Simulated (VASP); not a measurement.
BaTe:

```
Ba Te
1.0
     0.00000    3.74327    3.47773
     3.74327    0.00000    3.47773
     3.74327    3.74327    0.00000
Ba Te
1 1
Direct
  0.00000 0.00000 0.00000
  0.50000 0.50000 0.50000
```

This cell differs from its parent crystal: epitaxial xy strain +6.0%.

Base run:

```yaml
Program: VASP 6.6.1
Functional: PBE
Potentials_or_basis: VASP PAW PBE potentials, release 64 (Ba_sv, Te)
Cutoff: 520 eV
k_mesh: 6 × 6 × 6
Occupations: fermi-dirac, width 0.02 eV
Spin: no spin polarisation
```

Its results: band gap on the k mesh 1.67 eV (least direct gap 2.04 eV); pressure -1.7 GPa.

**Question.** The run is repeated on the same cell with these changes: functional from PBE to r2SCAN; occupations from fermi-dirac, width 0.02 eV to gaussian, width 0.01 eV. What comes out?

**Answer.** Band gap on the k mesh 2.00 eV (least direct gap 2.40 eV); pressure -1.9 GPa.

Caveats: spin-orbit coupling is left out, which moves the levels of the heavy elements; the PAW data sets were made with another functional, which shifts forces and pressure a little (at least some runs).

A k mesh can miss the band edges.

Wall time of the runs with 2 atoms in the input: PBE single point, 27 s; r2SCAN single point, 2.5 min. They ran on one MPI rank of AMD EPYC 9R14 (Zen 4). Launch command: `mpirun -np 1 vasp_std > vasp.out`. Each time covers all that its run computed. The hosts were shared with other jobs, which can slow a run.
